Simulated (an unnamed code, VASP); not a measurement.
# Two plane-wave programs on Y2Be2N

INCAR

```
SYSTEM = Y2Be2N
PREC = Accurate
ENCUT = 600
EDIFF = 1E-6
ISMEAR = 0
SIGMA = 0.1
LREAL = .False.
LASPH = .True.
NELM = 60
ALGO = Normal
ISIF = 3
LWAVE = .False.
LCHARG = .False.
GGA = PE
IBRION = 2
NSW = 90
EDIFFG = -0.04
```

KPOINTS

```
Automatic mesh
0
Gamma
  6 6 6
  0 0 0
```

The input POSCAR:

```
Y2Be2N
1.0
   -1.9120316000      2.5132690800      3.7967424500
    1.9120316000     -2.5132690800      3.7967424500
    1.9120316000      2.5132690800     -3.7967424500
Y Be N
2 2 1
Direct
    0.7025882100      0.2025882100      0.5000000000
    0.2974117900      0.7974117900      0.5000000000
    0.7097414700      0.5000000000      0.2097414700
    0.2902585300      0.5000000000      0.7902585300
    0.0000000000      0.0000000000      0.0000000000
```

Input for the unnamed code:

```yaml
crystal:
  lattice:
    - [-1.9120316, 2.51326908, 3.79674245]
    - [1.9120316, -2.51326908, 3.79674245]
    - [1.9120316, 2.51326908, -3.79674245]
  atoms:
    - { symbol: "Y", position: [0.70258821, 0.20258821, 0.5] }
    - { symbol: "Y", position: [0.29741179, 0.79741179, 0.5] }
    - { symbol: Be, position: [0.70974147, 0.5, 0.20974147] }
    - { symbol: Be, position: [0.29025853, 0.5, 0.79025853] }
    - { symbol: "N", position: [0.0, 0.0, 0.0] }
basis:
  ecutwfc: 420
kpoints:
  mp_grid: { grid: [6, 6, 6] }
hamiltonian:
  xc: pbe
scf:
  occupations: { method: gaussian, width: 0.1 }
  lower_state_search: "off"
output:
  forces: true
  stress: true
  eigenvalues: true
relax:
  adjacent_minimum: "off"
  f_tol: 0.04
  max_steps: 70
  cell: { stress_tol: 0.4 }
```

Change from the starting cell: species swapped into the Pr2Ni2Sn type (Immm, No. 71).

Alike in both runs: task relaxation of cell and atoms; functional PBE; k mesh 6 × 6 × 6; occupations gaussian, width 0.1 eV; no spin polarisation.

|  | VASP | unnamed code |
| --- | --- | --- |
| version | VASP 6.6.1 | unnamed code |
| potentials or method | VASP PAW PBE potentials, release 64 (Y_sv, Be, N) | scalar-relativistic, plane waves, PAW |
| plane-wave cutoff (eV) | 600 | 420 |
| valence electrons in the cell | 31 | 31 |

|  | VASP | unnamed code | unnamed code less VASP |
| --- | --- | --- | --- |
| gap on the k mesh at the Fermi level, each at its own relaxed structure (eV) | none | none | - |
| relaxed volume (Å³/atom) | 15.41 | 15.51 | +0.105 |
| relaxed length of the cell vector where the two differ most in proportion (Å) | 5.506 | 5.522 | +0.0159 |

A gap of «none» marks a metal or a gap that the smearing closes.

How long it took:

|  | unnamed code | VASP |
| --- | --- | --- |
| wall time | 34 s | not given |
| run on | 1 thread | 1 core |
| processor | Intel Xeon 6975P-C (Granite Rapids) | AMD EPYC 7R43 (Zen 3) |
| launch command | `dft run input.yaml --threads 1 --pin off --max-ram 2560MiB --backend cpu --events-out ev --progress --plain --runs-dir out` | `mpirun -np 1 vasp_std > vasp.out` |

Each time is that of a single run on a shared host, so it is rough. The unnamed code's time covers its whole relaxation, of 15 steps. The unnamed code was a development build. These times show the scale of the cost.
